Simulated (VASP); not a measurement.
# CmTe (F-43m) in VASP: a series of runs

The runs below take CmTe through single point, with PBE+U.

Program: VASP 6.6.1. These are calculated values, not measurements. Logs are shortened: lines on timing, memory, paths and dates and some standing lists are left out, and cuts for length are marked.

### 1 The cell of the first run

Symmetry: F-43m, No. 216, cubic system. The conventional cell has a = 7.065 Å, b = 7.065 Å, c = 7.065 Å, α = 90.00°, β = 90.00°, γ = 90.00°. Cm (site symmetry -43m) has 4 Te at 3.06 Å within 4.0 Å. Within 4.0 Å of Te (site symmetry -43m) lie 4 Cm at 3.06 Å.

### 2 Single point, PBE+U, collinear spin

INCAR reads:

```
  PREC = Accurate
  ENCUT = 520
  EDIFF = 1E-6
  ISMEAR = 0
  SIGMA = 0.05
  LREAL = F
  LASPH = T
  NELM = 150
  ALGO = Fast
  ISIF = 2
  LWAVE = F
  LCHARG = F
  ISPIN = 2
  MAGMOM = 7.88 0
  LORBIT = 11
  LMAXMIX = 6
  LDAU = T
  LDAUTYPE = 2
  LDAUL = 3 -1
  LDAUU = 4 0
  LDAUJ = 0 0
  LDAUPRINT = 1
  GGA = PE
  NBANDS = 23
```

KPOINTS reads:

```
Automatic mesh
0
Gamma
  8 8 8
```

POSCAR reads:

```
CmTe
1.0
    0.0000000000      3.5323220733      3.5323220733
    3.5323220733      0.0000000000      3.5323220733
    3.5323220733      3.5323220733      0.0000000000
Cm Te
1 1
Direct
    0.0000000000      0.0000000000      0.0000000000
    0.2500000000      0.2500000000      0.2500000000
```

Potentials or basis: VASP PAW PBE potentials, release 64 (Cm, Te).

Started as:

```
$ cat potpaw_PBE.64/Cm/POTCAR potpaw_PBE.64/Te/POTCAR > POTCAR
$ mpirun -np 1 vasp_std > vasp.out
```

OUTCAR:

```text
PREC = Accurate
   ENCUT = 520
   EDIFF = 1E-6
   ISMEAR = 0
   LREAL = F
   LASPH = T
   NELM = 150
   ISIF = 2
   ISPIN = 2
   LORBIT = 11
   GGA = PE

 ion  position               nearest neighbor table
   1  0.000  0.000  0.000-   2 3.06   2 3.06   2 3.06   2 3.06
   2  0.250  0.250  0.250-   1 3.06   1 3.06   1 3.06   1 3.06

  LATTYP: Found a face centered cubic cell.
 ALAT       =     7.0646441466

  Lattice vectors:

 A1 = (   0.0000000000,   3.5323220733,   3.5323220733)
 A2 = (   3.5323220733,   0.0000000000,   3.5323220733)
 A3 = (   3.5323220733,   3.5323220733,   0.0000000000)

Analysis of symmetry for initial positions (statically):
=====================================================================
 Subroutine PRICEL returns:
 Original cell was already a primitive cell.

 Routine SETGRP: Setting up the symmetry group for a
 face centered cubic supercell.

 Subroutine GETGRP returns: Found 24 space group operations
 (whereof 24 operations were pure point group operations)
 out of a pool of 48 trial point group operations.

The static configuration has the point symmetry T_d .

Analysis of symmetry for dynamics (positions and initial velocities):
=====================================================================
 Subroutine PRICEL returns:
 Original cell was already a primitive cell.

 Routine SETGRP: Setting up the symmetry group for a
 face centered cubic supercell.

 Subroutine GETGRP returns: Found 24 space group operations
 (whereof 24 operations were pure point group operations)
 out of a pool of 48 trial point group operations.

The dynamic configuration has the point symmetry T_d .

Analysis of structural, dynamic, and magnetic symmetry:
=====================================================================
 Subroutine PRICEL returns:
 Original cell was already a primitive cell.

 Routine SETGRP: Setting up the symmetry group for a
 face centered cubic supercell.

 Subroutine GETGRP returns: Found 24 space group operations
 (whereof 24 operations were pure point group operations)
 out of a pool of 48 trial point group operations.

The overall configuration has the point symmetry T_d .

 Subroutine INISYM returns: Found 24 space group operations
 (whereof 24 operations are pure point group operations),
 and found     1 'primitive' translations

----------------------------------------------------------------------------------------

                                     Primitive cell

  volume of cell :      88.1477

  direct lattice vectors                    reciprocal lattice vectors
     0.000000000  3.532322073  3.532322073    -0.141549946  0.141549946  0.141549946
     3.532322073  0.000000000  3.532322073     0.141549946 -0.141549946  0.141549946
     3.532322073  3.532322073  0.000000000     0.141549946  0.141549946 -0.141549946

  length of vectors
     4.995457783  4.995457783  4.995457783     0.245171699  0.245171699  0.245171699

[... 114 lines left out ...]
   LRPA    =     F    only Hartree local field effects (RPA)
 spin polarized calculation
 RMM-DIIS sequential band-by-band and
 Gauss-broadening in eV      SIGMA  =   0.05
  energy-cutoff  :      520.00
  volume of cell :       88.15
 maximum number of plane-waves:      2421
 NGX is ok and might be reduce to    40
   NGX = 19   NGY = 19   NGZ = 19

atom =   1  type =  1  l = 3

 onsite density matrix

spin component  1

  0.9913  0.0000  0.0002 -0.0000  0.0000  0.0000 -0.0000
  0.0000  0.9903 -0.0000  0.0000 -0.0000 -0.0000 -0.0000
  0.0002 -0.0000  0.9912  0.0000  0.0000  0.0000 -0.0000
 -0.0000  0.0000  0.0000  0.9914  0.0000  0.0000  0.0000
  0.0000 -0.0000  0.0000  0.0000  0.9912 -0.0000 -0.0002
  0.0000 -0.0000  0.0000  0.0000 -0.0000  0.9910  0.0000
 -0.0000 -0.0000 -0.0000  0.0000 -0.0002  0.0000  0.9913

spin component  2

  0.0046  0.0000  0.0003 -0.0000  0.0000 -0.0000 -0.0000
  0.0000  0.0096 -0.0000  0.0000  0.0000 -0.0000 -0.0000
  0.0003 -0.0000  0.0045 -0.0000 -0.0000 -0.0000 -0.0000
 -0.0000  0.0000 -0.0000  0.0048  0.0000 -0.0000  0.0000
  0.0000  0.0000 -0.0000  0.0000  0.0045  0.0000 -0.0003
 -0.0000 -0.0000 -0.0000 -0.0000  0.0000  0.0042 -0.0000
 -0.0000 -0.0000 -0.0000  0.0000 -0.0003 -0.0000  0.0046

 occupancies and eigenvectors

  o =  0.0042  v =  0.0000  0.0000  0.0000  0.0000  0.0000  0.0000  0.0000  0.0014 -0.0000 -0.0018 -0.0000 -0.0007 -1.0000 -0.0006      0.0000  0.0000  0.0000  0.0000  0.0000  0.0000  0.0000  0.0000  0.0000  0.0000  0.0000  0.0000  0.0000  0.0000
  o =  0.0042  v =  0.0000  0.0000  0.0000  0.0000  0.0000  0.0000  0.0000 -0.6124  0.0000  0.7906 -0.0000  0.0016 -0.0023  0.0012      0.0000  0.0000  0.0000  0.0000  0.0000  0.0000  0.0000  0.0000  0.0000  0.0000  0.0000  0.0000  0.0000  0.0000
  o =  0.0042  v =  0.0000  0.0000  0.0000  0.0000  0.0000  0.0000  0.0000  0.0012  0.0000 -0.0016  0.0000  0.7906 -0.0009  0.6124      0.0000  0.0000  0.0000  0.0000  0.0000  0.0000  0.0000  0.0000  0.0000  0.0000  0.0000  0.0000  0.0000  0.0000
  o =  0.0048  v =  0.0000  0.0000  0.0000  0.0000  0.0000  0.0000  0.0000 -0.0026 -0.0000 -0.0020 -0.9999  0.0101  0.0000 -0.0130      0.0000  0.0000  0.0000  0.0000  0.0000  0.0000  0.0000  0.0000  0.0000  0.0000  0.0000  0.0000  0.0000  0.0000
  o =  0.0048  v =  0.0000  0.0000  0.0000  0.0000  0.0000  0.0000  0.0000  0.7905  0.0000  0.6123 -0.0035 -0.0048 -0.0000  0.0063      0.0000  0.0000  0.0000  0.0000  0.0000  0.0000  0.0000  0.0000  0.0000  0.0000  0.0000  0.0000  0.0000  0.0000
  o =  0.0048  v =  0.0000  0.0000  0.0000  0.0000  0.0000  0.0000  0.0000 -0.0063  0.0000 -0.0049 -0.0164 -0.6123 -0.0000  0.7904      0.0000  0.0000  0.0000  0.0000  0.0000  0.0000  0.0000  0.0000  0.0000  0.0000  0.0000  0.0000  0.0000  0.0000
  o =  0.0096  v =  0.0000  0.0000  0.0000  0.0000  0.0000  0.0000  0.0000 -0.0000 -1.0000  0.0000  0.0000 -0.0000  0.0000  0.0000      0.0000  0.0000  0.0000  0.0000  0.0000  0.0000  0.0000  0.0000  0.0000  0.0000  0.0000  0.0000  0.0000  0.0000
  o =  0.9903  v = -0.0000  1.0000  0.0000 -0.0000  0.0000  0.0000 -0.0000  0.0000  0.0000  0.0000  0.0000  0.0000  0.0000  0.0000      0.0000  0.0000  0.0000  0.0000  0.0000  0.0000  0.0000  0.0000  0.0000  0.0000  0.0000  0.0000  0.0000  0.0000
  o =  0.9910  v =  0.0001 -0.0000 -0.0001  0.0000  0.7873  0.0913  0.6098  0.0000  0.0000  0.0000  0.0000  0.0000  0.0000  0.0000      0.0000  0.0000  0.0000  0.0000  0.0000  0.0000  0.0000  0.0000  0.0000  0.0000  0.0000  0.0000  0.0000  0.0000
  o =  0.9910  v = -0.0000 -0.0000  0.0001 -0.0000  0.0722 -0.9958  0.0559  0.0000  0.0000  0.0000  0.0000  0.0000  0.0000  0.0000      0.0000  0.0000  0.0000  0.0000  0.0000  0.0000  0.0000  0.0000  0.0000  0.0000  0.0000  0.0000  0.0000  0.0000
  o =  0.9910  v =  0.6124  0.0000 -0.7906  0.0000 -0.0001 -0.0001 -0.0001  0.0000  0.0000  0.0000  0.0000  0.0000  0.0000  0.0000      0.0000  0.0000  0.0000  0.0000  0.0000  0.0000  0.0000  0.0000  0.0000  0.0000  0.0000  0.0000  0.0000  0.0000
  o =  0.9914  v = -0.0012 -0.0000 -0.0009 -0.7572  0.4000  0.0000 -0.5164  0.0000  0.0000  0.0000  0.0000  0.0000  0.0000  0.0000      0.0000  0.0000  0.0000  0.0000  0.0000  0.0000  0.0000  0.0000  0.0000  0.0000  0.0000  0.0000  0.0000  0.0000
  o =  0.9914  v = -0.7906  0.0000 -0.6124  0.0004 -0.0011 -0.0000  0.0015  0.0000  0.0000  0.0000  0.0000  0.0000  0.0000  0.0000      0.0000  0.0000  0.0000  0.0000  0.0000  0.0000  0.0000  0.0000  0.0000  0.0000  0.0000  0.0000  0.0000  0.0000
  o =  0.9914  v =  0.0009 -0.0000  0.0007 -0.6532 -0.4637  0.0000  0.5986  0.0000  0.0000  0.0000  0.0000  0.0000  0.0000  0.0000      0.0000  0.0000  0.0000  0.0000  0.0000  0.0000  0.0000  0.0000  0.0000  0.0000  0.0000  0.0000  0.0000  0.0000

 number of electron      24.0000000 magnetization       7.9884022

 Free energy of the ion-electron system (eV)
  ---------------------------------------------------
  ext. energy  EPLUGINS =         0.00000000
  ---------------------------------------------------
  free energy    TOTEN  =       -21.86296711 eV

  energy without entropy =      -21.86047164  energy(sigma->0) =      -21.86171937

 E-fermi :   5.8450     XC(G=0):  -8.3076

 val. band max:        5.8270527422   @ k =  -0.2500   0.2500   0.0000
 cond. band min:       5.8547743117   @ k =  -0.3750   0.1250   0.0000
 fundamental gap:      0.0277215695
 Fermi energy:         5.8449621624

 spin component 1

 k-point     1 :       0.0000    0.0000    0.0000
  band No.  band energies     occupation
      1     -48.0030      1.00000
      2     -17.7688      1.00000
      3     -17.7688      1.00000
      4     -17.7688      1.00000
      5      -6.6440      1.00000
      6      -0.7546      1.00000
[... 1241 lines left out ...]
     22      11.7112      0.00000
     23      12.8152      0.00000

 [... further k-points ...]

------------------------ aborting loop because EDIFF is reached ----------------------------------------

  FORCE on cell =-STRESS in cart. coord.  units (eV):
  Direction    XX          YY          ZZ          XY          YZ          ZX
  --------------------------------------------------------------------------------------
  -------------------------------------------------------------------------------------
  Total       -0.0091209     -0.0091209     -0.0091209     -0.0000000     -0.0000000      0.0000000
  in kB       -0.1657825     -0.1657825     -0.1657825     -0.0000000     -0.0000000      0.0000000
  external PRESSURE =      -0.1657825 kB  Pullay stress =       0.0000000 kB

 VOLUME and BASIS-vectors are now :
 -----------------------------------------------------------------------------
  energy-cutoff  :      520.00
  volume of cell :       88.15
      direct lattice vectors                 reciprocal lattice vectors
     0.000000000  3.532322073  3.532322073    -0.141549946  0.141549946  0.141549946
     3.532322073  0.000000000  3.532322073     0.141549946 -0.141549946  0.141549946
     3.532322073  3.532322073  0.000000000     0.141549946  0.141549946 -0.141549946

 POSITION                                       TOTAL-FORCE (eV/Angst)
 -----------------------------------------------------------------------------------
      0.00000      0.00000      0.00000        -0.000000      0.000000      0.000000
      1.76616      1.76616      1.76616         0.000000     -0.000000     -0.000000
 -----------------------------------------------------------------------------------
    total drift:                                0.000000      0.000000      0.000000

  FREE ENERGIE OF THE ION-ELECTRON SYSTEM (eV)
  ---------------------------------------------------
  free  energy   TOTEN  =       -21.8629671074 eV

  energy  without entropy=      -21.8604716360  energy(sigma->0) =      -21.86171937

 total charge

# of ion       s       p       d       f       tot
--------------------------------------------------
    1        2.170   6.210   0.752   6.959  16.091
    2        1.342   2.121   0.030   0.000   3.493
--------------------------------------------------
tot          3.512   8.331   0.782   6.959  19.584

 magnetization (x)

# of ion       s       p       d       f       tot
--------------------------------------------------
    1        0.048  -0.096   0.405   6.887   7.245
    2       -0.008  -0.096   0.025   0.000  -0.079
--------------------------------------------------
tot          0.041  -0.192   0.430   6.887   7.166
```

Wall time 2.5 min (1 thread of Intel Xeon 6975P-C (Granite Rapids), shared host); peak memory 0.36 GiB.

What came out:

* Free energy: -21.8630 eV
* Pressure: 0.0 GPa
* Band gap on the k mesh: zero (filled and empty bands overlap)
* Net moment: 7.99 μB per cell
* Site moments: Cm +7.25; Te -0.08 μB
* Valence electrons inside the program's atomic spheres: Cm 16.09; Te 3.49

Levels at points of the mesh, in eV from the Fermi level:
Spin up:
| k point | band 14 | band 15 | band 16 | band 17 | band 18 | band 19 |
| --- | --- | --- | --- | --- | --- | --- |
| (0.00, 0.00, 0.00) | -3.95 | -3.95 | -1.07 | 0.32 | 0.32 | 3.48 |
| (0.50, 0.00, 0.00) | -3.69 | -3.69 | 0.06 | 0.62 | 0.62 | 1.35 |
| (0.50, 0.50, 0.00) | -3.31 | -3.31 | -1.12 | -0.26 | 1.18 | 1.30 |
Spin down:
| k point | band 4 | band 5 | band 6 | band 7 | band 8 | band 9 | band 10 | band 11 | band 12 | band 13 |
| --- | --- | --- | --- | --- | --- | --- | --- | --- | --- | --- |
| (0.00, 0.00, 0.00) | -20.65 | -12.41 | -3.70 | -3.70 | -3.70 | -0.35 | 1.35 | 1.35 | 1.35 | 1.45 |
| (0.50, 0.00, 0.00) | -20.66 | -11.98 | -4.48 | -3.48 | -3.48 | 0.80 | 1.08 | 1.19 | 1.19 | 1.41 |
| (0.50, 0.50, 0.00) | -20.68 | -11.82 | -4.86 | -3.19 | -3.19 | 0.16 | 0.66 | 1.25 | 1.30 | 1.30 |

Eigenvalues of the final occupation matrices:
| site | spin | trace | eigenvalues |
| --- | --- | --- | --- |
| site 1 f | 1 | 6.94 | 0.99 0.99 0.99 0.99 0.99 0.99 0.99 |
| site 1 f | 2 | 0.04 | 0.00 0.00 0.00 0.00 0.00 0.00 0.01 |

Caveat: the magnetic or orbital state may not be the lowest; spin-orbit coupling is left out, which moves the levels of the heavy elements; the U is typed as a test and isn't derived for this compound.

(Continued in part 2 of 2.)

The gap in the log of VASP goes by the Fermi energy; the results here count the filled bands.